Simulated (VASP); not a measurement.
# TlCl in VASP: a series of runs

Runs on TlCl. Level: PBE. Tasks: single point.

Program: VASP 6.6.1. These are calculated values, not measurements. Logs are shortened: lines on timing, memory, paths and dates and some standing lists are left out, and cuts for length are marked.

**1. The cell of the first run**

It takes space group Pm-3m (No. 221, cubic). Conventional cell: a = 3.834 Å, b = 3.834 Å, c = 3.834 Å, α = 90.00°, β = 90.00°, γ = 90.00°. Within 4.4 Å of Tl (site symmetry m-3m) lie 8 Cl at 3.32 Å and 6 Tl at 3.83 Å. Within 4.4 Å of Cl (site symmetry m-3m) lie 8 Tl at 3.32 Å and 6 Cl at 3.83 Å.

**2. Single point, PBE**

INCAR

```
SYSTEM = TlCl
  ALGO = Normal
  EDIFF = 1E-6
  ENCUT = 500
  GGA = PE
  GGA_COMPAT = .FALSE.
  ISIF = 2
  ISMEAR = -1
  LASPH = .TRUE.
  LCHARG = .TRUE.
  LELF = .TRUE.
  LREAL = .FALSE.
  LVHAR = .TRUE.
  LWAVE = .FALSE.
  NBANDS = 17
  NELM = 120
  PREC = Accurate
  SIGMA = 0.05
```

KPOINTS

```
k-points
0
G
  6 6 6
  0 0 0
```

POSCAR

```
TlCl
1.0
    3.8340000000      0.0000000000      0.0000000000
    0.0000000000      3.8340000000      0.0000000000
    0.0000000000      0.0000000000      3.8340000000
Tl Cl
1 1
Direct
    0.0000000000      0.0000000000      0.0000000000
    0.5000000000      0.5000000000      0.5000000000
```

Potentials or basis: VASP PAW PBE potentials, release 64 (Tl_d, Cl).

The run is started by

```sh
$ cat potpaw_PBE.64/Tl_d/POTCAR potpaw_PBE.64/Cl/POTCAR > POTCAR
$ mpirun -np 1 vasp_std > vasp.out
```

OUTCAR:

```text
SYSTEM = TlCl
   EDIFF = 1E-6
   ENCUT = 500
   GGA = PE
   ISIF = 2
   ISMEAR = -1
   LASPH = .TRUE.
   LREAL = .FALSE.
   NELM = 120
   PREC = Accurate

 ion  position               nearest neighbor table
   1  0.000  0.000  0.000-   2 3.32   2 3.32   2 3.32   2 3.32   2 3.32   2 3.32   2 3.32   2 3.32

   2  0.500  0.500  0.500-   1 3.32   1 3.32   1 3.32   1 3.32   1 3.32   1 3.32   1 3.32   1 3.32

  LATTYP: Found a simple cubic cell.
 ALAT       =     3.8340000000

  Lattice vectors:

 A1 = (   3.8340000000,   0.0000000000,   0.0000000000)
 A2 = (   0.0000000000,   3.8340000000,   0.0000000000)
 A3 = (   0.0000000000,   0.0000000000,   3.8340000000)

Analysis of symmetry for initial positions (statically):
=====================================================================
 Subroutine PRICEL returns:
 Original cell was already a primitive cell.

 Routine SETGRP: Setting up the symmetry group for a
 simple cubic supercell.

 Subroutine GETGRP returns: Found 48 space group operations
 (whereof 48 operations were pure point group operations)
 out of a pool of 48 trial point group operations.

The static configuration has the point symmetry O_h .

Analysis of symmetry for dynamics (positions and initial velocities):
=====================================================================
 Subroutine PRICEL returns:
 Original cell was already a primitive cell.

 Routine SETGRP: Setting up the symmetry group for a
 simple cubic supercell.

 Subroutine GETGRP returns: Found 48 space group operations
 (whereof 48 operations were pure point group operations)
 out of a pool of 48 trial point group operations.

The dynamic configuration has the point symmetry O_h .

 Subroutine INISYM returns: Found 48 space group operations
 (whereof 48 operations are pure point group operations),
 and found     1 'primitive' translations

----------------------------------------------------------------------------------------

                                     Primitive cell

  volume of cell :      56.3581

  direct lattice vectors                    reciprocal lattice vectors
     3.834000000  0.000000000  0.000000000     0.260824204  0.000000000  0.000000000
     0.000000000  3.834000000  0.000000000     0.000000000  0.260824204  0.000000000
     0.000000000  0.000000000  3.834000000     0.000000000  0.000000000  0.260824204

  length of vectors
     3.834000000  3.834000000  3.834000000     0.260824204  0.260824204  0.260824204

  position of ions in fractional coordinates (direct lattice)
     0.000000000  0.000000000  0.000000000
     0.500000000  0.500000000  0.500000000

  ion indices of the primitive-cell ions
   primitive index   ion index
                 1           1
                 2           2

----------------------------------------------------------------------------------------

 KPOINTS: k-points

Automatic generation of k-mesh.
 Grid dimensions read from file:
 generate k-points for:    6    6    6

 Generating k-lattice:

  Cartesian coordinates                     Fractional coordinates (reciprocal lattice)
     0.043470701  0.000000000  0.000000000     0.166666667  0.000000000  0.000000000
     0.000000000  0.043470701  0.000000000     0.000000000  0.166666667  0.000000000
     0.000000000  0.000000000  0.043470701     0.000000000  0.000000000  0.166666667

  Length of vectors
     0.043470701  0.043470701  0.043470701

  Shift w.r.t. Gamma in fractional coordinates (k-lattice)
     0.000000000  0.000000000  0.000000000

 Subroutine IBZKPT returns following result:
 ===========================================

 Found     20 irreducible k-points:

 Following reciprocal coordinates:
            Coordinates               Weight
  0.000000  0.000000  0.000000      1.000000
  0.166667  0.000000  0.000000      6.000000
  0.333333  0.000000  0.000000      6.000000
  0.500000  0.000000  0.000000      3.000000
  0.166667  0.166667  0.000000     12.000000
  0.333333  0.166667  0.000000     24.000000
[... 12 lines left out ...]
  0.500000  0.500000  0.333333      6.000000
  0.500000  0.500000  0.500000      1.000000
   k-points           NKPTS =     20   k-points in BZ     NKDIM =     20   number of bands    NBANDS=     17
   number of dos      NEDOS =    301   number of ions     NIONS =      2
   total plane-waves  NPLWV =  21952
   dimension x,y,z NGX =    28 NGY =   28 NGZ =   28
   dimension x,y,z NGXF=    56 NGYF=   56 NGZF=   56
   ions per type =               1   1
   NGX,Y,Z   is equivalent  to a cutoff of  12.14, 12.14, 12.14 a.u.
   NGXF,Y,Z  is equivalent  to a cutoff of  24.28, 24.28, 24.28 a.u.
 SYSTEM =  TlCl
   PREC   = accura    normal or accurate (medium, high low for compatibility)
   ISTART =      0    job   : 0-new  1-cont  2-samecut
   ICHARG =      2    charge: 1-file 2-atom 10-const
   ISPIN  =      1    spin polarized calculation?
   LNONCOLLINEAR =      F non collinear calculations
   LSORBIT =      F    spin-orbit coupling
   LASPH  =      T    aspherical Exc in radial PAW
   ENCUT  =  500.0 eV  36.75 Ry    6.06 a.u.   6.99  6.99  6.99*2*pi/ulx,y,z
   NELM   =    120;   NELMIN=  2; NELMDL= -5     # of ELM steps
   EDIFF  = 0.1E-05   stopping-criterion for ELM
   LREAL  =      F    real-space projection
   EDIFFG = 0.1E-04   stopping-criterion for IOM
   NSW    =      0    number of steps for IOM
   IBRION =     -1    ionic relax: 0-MD 1-quasi-New 2-CG
   NFREE  =      0    steps in history (QN), initial steepest desc. (CG)
   ISIF   =      2    stress and relaxation
   ISYM   =      2    0-nonsym 1-usesym 2-fastsym
   POTIM  = 0.5000    time-step for ionic-motion
   TEBEG  =    0.0;   TEEND  =   0.0 temperature during run
   PSTRESS=    0.0 pullay stress
   NELECT =      20.0000    total number of electrons
   NUPDOWN=      -1.0000    fix difference up-down
   EMIN   =  10.00;   EMAX   =-10.00  energy-range for DOS
   EFERMI =   0.00;   METHOD = LEGACY
   ISMEAR =    -1;   SIGMA  =   0.05  broadening in eV -4-tet -1-fermi 0-gaus
   EFERMI_NEDOS =   21; number of points for ismear=-14 and -15
   IALGO  =     38    algorithm
   IMIX   =      4    mixing-type and parameters
     AMIX     =   0.40;   BMIX     =  1.00
     AMIX_MAG =   1.60;   BMIX_MAG =  1.00
  volume/ion in A,a.u.               =      28.18       190.16
  Fermi-wavevector in a.u.,A,eV,Ry     =   1.159043  2.190273 18.277790  1.343380
  Thomas-Fermi vector in A             =   2.295639
   LORBIT       =      0    0 simple, 1 ext, 2 COOP (PROOUT), +10 PAW based schemes
   GGA     = PE    functional components
   LHFCALC =     F    Hartree Fock is set to
   AEXX    =    0.0000 exact exchange contribution
   IVDW    =     0    specifies the selected vdW correction
   LEPSILON=     F    determine dielectric tensor
   LRPA    =     F    only Hartree local field effects (RPA)
 non-spin polarized calculation
  energy-cutoff  :      500.00
  volume of cell :       56.36
 maximum number of plane-waves:      1472
 NGX is ok and might be reduce to    28
   NGX = 13   NGY = 13   NGZ = 13

 number of electron      19.9999993 magnetization

 Free energy of the ion-electron system (eV)
  ---------------------------------------------------
  ext. energy  EPLUGINS =         0.00000000
  ---------------------------------------------------
  free energy    TOTEN  =        -6.00408376 eV

  energy without entropy =       -6.00408376  energy(sigma->0) =       -6.00408376

 E-fermi :   3.7776     XC(G=0):  -9.1384

 val. band max:        2.7176345366   @ k =   0.5000   0.0000   0.0000
 cond. band min:       4.7995567319   @ k =   0.5000   0.0000   0.0000
 fundamental gap:      2.0819221952
 Fermi energy:         3.7775671814

 k-point     1 :       0.0000    0.0000    0.0000
  band No.  band energies     occupation
      1     -11.0643      2.00000
      2      -7.2195      2.00000
      3      -7.2195      2.00000
      4      -6.9744      2.00000
      5      -6.9744      2.00000
      6      -6.9744      2.00000
[... 9 lines left out ...]
     16      15.2408      0.00000
     17      16.9234      0.00000

 k-point     2 :       0.1667    0.0000    0.0000
  band No.  band energies     occupation
      1     -11.0045      2.00000
      2      -7.2159      2.00000
      3      -7.1755      2.00000
      4      -6.9949      2.00000
      5      -6.9949      2.00000
      6      -6.9726      2.00000
[... 9 lines left out ...]
     16      16.5910      0.00000
     17      16.7600      0.00000

 k-point     3 :       0.3333    0.0000    0.0000
  band No.  band energies     occupation
      1     -10.8790      2.00000
      2      -7.2087      2.00000
      3      -7.0914      2.00000
      4      -7.0354      2.00000
      5      -7.0354      2.00000
      6      -6.9688      2.00000
[... 9 lines left out ...]
     16      15.0784      0.00000
     17      16.8848      0.00000

 k-point     4 :       0.5000    0.0000    0.0000
  band No.  band energies     occupation
      1     -10.8129      2.00000
      2      -7.2050      2.00000
      3      -7.0552      2.00000
      4      -7.0552      2.00000
      5      -7.0521      2.00000
      6      -6.9670      2.00000
[... 9 lines left out ...]
     16      16.6257      0.00000
     17      16.8713      0.00000
[... 263 lines left out ...]
      1     -10.6074      2.00000
      2      -7.1304      2.00000
      3      -7.1000      2.00000
      4      -7.0618      2.00000
      5      -6.9849      2.00000
      6      -6.9347      2.00000
[... 9 lines left out ...]
     16      14.9212      0.00000
     17      19.4510      0.00000

 k-point    19 :       0.5000    0.5000    0.3333
  band No.  band energies     occupation
      1     -10.5633      2.00000
      2      -7.1264      2.00000
      3      -7.1264      2.00000
      4      -7.1139      2.00000
      5      -6.9590      2.00000
      6      -6.9053      2.00000
[... 9 lines left out ...]
     16      15.2289      0.00000
     17      19.6289      0.00000

 k-point    20 :       0.5000    0.5000    0.5000
  band No.  band energies     occupation
      1     -10.5123      2.00000
      2      -7.1563      2.00000
      3      -7.1563      2.00000
      4      -7.1563      2.00000
      5      -6.9044      2.00000
      6      -6.9044      2.00000
[... 9 lines left out ...]
     16      15.5683      0.00000
     17      19.7491      0.00000

------------------------ aborting loop because EDIFF is reached ----------------------------------------

  FORCE on cell =-STRESS in cart. coord.  units (eV):
  Direction    XX          YY          ZZ          XY          YZ          ZX
  --------------------------------------------------------------------------------------
  -------------------------------------------------------------------------------------
  Total        0.4297393      0.4297393      0.4297393      0.0000000      0.0000000     -0.0000000
  in kB       12.2168529     12.2168529     12.2168529      0.0000000      0.0000000     -0.0000000
  external PRESSURE =      12.2168529 kB  Pullay stress =       0.0000000 kB

 VOLUME and BASIS-vectors are now :
 -----------------------------------------------------------------------------
  energy-cutoff  :      500.00
  volume of cell :       56.36
      direct lattice vectors                 reciprocal lattice vectors
     3.834000000  0.000000000  0.000000000     0.260824204  0.000000000  0.000000000
     0.000000000  3.834000000  0.000000000     0.000000000  0.260824204  0.000000000
     0.000000000  0.000000000  3.834000000     0.000000000  0.000000000  0.260824204

 POSITION                                       TOTAL-FORCE (eV/Angst)
 -----------------------------------------------------------------------------------
      0.00000      0.00000      0.00000         0.000000      0.000000      0.000000
      1.91700      1.91700      1.91700         0.000000      0.000000      0.000000
 -----------------------------------------------------------------------------------
    total drift:                                0.000000      0.000000      0.000000

  FREE ENERGIE OF THE ION-ELECTRON SYSTEM (eV)
  ---------------------------------------------------
  free  energy   TOTEN  =        -6.0040837594 eV

  energy  without entropy=       -6.0040837594  energy(sigma->0) =       -6.00408376
```

It took 17 s on 1 thread of AMD EPYC 7R43 (Zen 3), shared host; peak memory 0.13 GiB.

What came out:

| Item | Value |
| --- | --- |
| Free energy | -6.0041 eV |
| Pressure | 1.2 GPa |
| Band gap on the k mesh | 2.08 eV |

Caveat: spin-orbit coupling is left out, which moves the levels of the heavy elements. PBE gaps usually lie below the measured ones, often by a third to a half.

**3. Single point, PBE**

INCAR

```
PREC     = Accurate       # precision mode
ENCUT    = 500            # plane-wave cutoff, eV
EDIFF    = 1E-6           # SCF threshold, eV
ISMEAR   = -1             # smearing method
SIGMA    = 0.05           # smearing width, eV
LREAL    = False          # projectors in reciprocal space
LASPH    = True           # aspherical terms in the spheres
NELM     = 120            # most SCF steps
ALGO     = Normal         # electronic algorithm
ISIF     = 2              # what is computed and relaxed
LWAVE    = False          # write WAVECAR
LCHARG   = False          # write CHGCAR
GGA      = PE             # functional
NBANDS   = 17             # bands
GGA_COMPAT= False
```

KPOINTS

```
Automatic mesh
0
Gamma
  6 6 6
```

POSCAR

```
TlCl
1.0
    3.8340000000      0.0287550000      0.0287550000
    0.0287550000      3.8340000000      0.0287550000
    0.0287550000      0.0287550000      3.8340000000
Tl Cl
1 1
Direct
    0.0000000000      0.0000000000      0.0000000000
    0.5000000000      0.5000000000      0.5000000000
```

Potentials or basis: VASP PAW PBE potentials, release 64 (Tl_d, Cl).

The run is started by

```sh
$ cat potpaw_PBE.64/Tl_d/POTCAR potpaw_PBE.64/Cl/POTCAR > POTCAR
$ mpirun -np 1 vasp_std > vasp.out
```

OUTCAR:

```text
PREC = Accurate
   ENCUT = 500
   EDIFF = 1E-6
   ISMEAR = -1
   LREAL = False
   LASPH = True
   NELM = 120
   ISIF = 2
   GGA = PE

 ion  position               nearest neighbor table
   1  0.000  0.000  0.000-   2 3.30   2 3.30   2 3.30   2 3.30   2 3.30   2 3.30   2 3.37   2 3.37

   2  0.500  0.500  0.500-   1 3.30   1 3.30   1 3.30   1 3.30   1 3.30   1 3.30   1 3.37   1 3.37

  LATTYP: Found a trigonal (rhomboedric) cell.
 ALAT       =     3.8342156564
 COS(alpha) =     0.0150545564

  Lattice vectors:

[... 190 lines left out ...]
      5      -6.9701      2.00000
      6      -6.9701      2.00000
[... 457 lines left out ...]
      4      -7.0413      2.00000
      5      -7.0054      2.00000
      6      -6.9450      2.00000
[... 9 lines left out ...]
     16      14.5178      0.00000
     17      17.3773      0.00000

 [... further k-points ...]
[... 5 lines left out ...]
  --------------------------------------------------------------------------------------
  -------------------------------------------------------------------------------------
  Total        0.4387878      0.4387878      0.4387878     -0.0400013     -0.0400013     -0.0400013
  in kB       12.4761839     12.4761839     12.4761839     -1.1373676     -1.1373676     -1.1373676
  external PRESSURE =      12.4761839 kB  Pullay stress =       0.0000000 kB

 VOLUME and BASIS-vectors are now :
 -----------------------------------------------------------------------------
  energy-cutoff  :      500.00
  volume of cell :       56.35
      direct lattice vectors                 reciprocal lattice vectors
     3.834000000  0.028755000  0.028755000     0.260853332 -0.001941836 -0.001941836
     0.028755000  3.834000000  0.028755000    -0.001941836  0.260853332 -0.001941836
     0.028755000  0.028755000  3.834000000    -0.001941836 -0.001941836  0.260853332

 POSITION                                       TOTAL-FORCE (eV/Angst)
 -----------------------------------------------------------------------------------
      0.00000      0.00000      0.00000        -0.000000      0.000000      0.000000
      1.94575      1.94575      1.94576         0.000000     -0.000000      0.000000
 -----------------------------------------------------------------------------------
    total drift:                                0.000000      0.000000      0.000000

  FREE ENERGIE OF THE ION-ELECTRON SYSTEM (eV)
  ---------------------------------------------------
  free  energy   TOTEN  =        -6.0030780361 eV

  energy  without entropy=       -6.0030780361  energy(sigma->0) =       -6.00307804
```

stdout:

```text
POSCAR found type information on POSCAR TlCl
 POSCAR found :  2 types and       2 ions
 scaLAPACK will be used
 LDA part: xc-table for (Slater+PW92), standard interpolation
 POSCAR, INCAR and KPOINTS ok, starting setup
 FFT: planning ... GRIDC
 FFT: planning ... GRID_SOFT
 FFT: planning ... GRID
 WAVECAR not read
 entering main loop
```

Run time: 29 s. Hardware: 1 thread of AMD EPYC 7R43 (Zen 3), shared host; peak memory 0.13 GiB.

Results:

* Free energy: -6.0031 eV
* Pressure: 1.2 GPa
* Band gap on the k mesh: 2.08 eV

Caveat: spin-orbit coupling is left out, which moves the levels of the heavy elements. A k mesh can miss the band edges.
